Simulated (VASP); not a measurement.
Runs of VASP 6.6.1 on SiC. The structure is that of space group F-43m (No. 216), or close to it. The cells are those of the table. 

```tsv
task	cell	gap on the mesh (eV)	pressure (GPa)
relaxation of cell and atoms	relaxed to 1e-06 GPa from a = 2.954 Å, angles 60.0°, 2 atoms	1.29	0.0
single point	a = 2.624 Å, angles 60.0°, 2 atoms	0.75	250.5
relaxation of cell and atoms	relaxed to 250 GPa from a = 2.624 Å, angles 60.0°, 2 atoms	0.75	250.0
relaxation of cell and atoms	relaxed to 1e-06 GPa from a = 3.061 Å, angles 60.0°, 2 atoms	1.29	0.0
single point	a = 2.764 Å, angles 60.0°, 2 atoms	0.96	(a)
```

Alike in all rows: level LDA; potentials or basis VASP PAW LDA potentials, release 64 (Si, C); no spin polarisation; k mesh 16 × 16 × 16; cutoff (eV) 600; smearing gaussian 0.02 eV.

Task: Estimate the missing entries.

Result: (a) 125.4.

Caveats: the cell is relaxed towards a set pressure, so the run minimises the enthalpy, not the energy (at least some runs); the cell stands under pressure (at least some runs); semilocal functionals underestimate gaps, and a narrow one can read as zero (at least some runs).

A k mesh can miss the band edges.

Wall times with 2 atoms in the input: LDA single point (2 runs), 12 to 13 s each; LDA cell relaxation (3 runs), 20 s to 1.9 min each. They ran on one MPI rank of Intel Xeon (Emerald Rapids) or Intel Xeon 8481C. Launch command: `mpirun -np 1 vasp_std > vasp.out`. The times give a sense of scale, and aren't a controlled comparison. The hosts were shared with other jobs.
